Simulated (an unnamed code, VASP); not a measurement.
# BN: VASP beside the unnamed code

```xyz
2
Lattice="0.0000 1.8048 1.8048 1.8048 0.0000 1.8048 1.8048 1.8048 0.0000" Properties=species:S:1:pos:R:3 pbc="T T T"
B     0.0000    0.0000    0.0000
N     0.9024    0.9024    0.9024
```

Alike in both runs: task single point; functional r2SCAN; k mesh 2 × 2 × 2; no spin polarisation.

```csv
,VASP,unnamed code
version,VASP 6.6.1,unnamed code
potentials or method,"VASP PAW PBE potentials, release 64 (B_h, N_h)",plane waves
plane-wave cutoff (eV),1460,500
occupations,"gaussian, width 0.01 eV",fixed
valence electrons in the cell,8,8
```

```csv
,VASP,unnamed code,unnamed code less VASP
gap on the k mesh at the Fermi level (eV),4.63,4.63,+0.004
pressure (GPa),22.8,23.2,+0.39
```

VASP's potentials were made for PBE, not for r2SCAN.

The k mesh is coarse, so the values compare programs but aren't converged.

Run times:

- unnamed code: 0.62 s of wall time on 4 threads (processor not recorded), started by `dft run input.yaml --threads 4 --pin off --max-ram 3686MiB --backend cpu --events-out ev --progress --plain --runs-dir out`.

Each time is that of a single run on a shared host, so it is rough. A time includes anything else that the run computed. The unnamed code was a development build. These times show the scale of the cost.
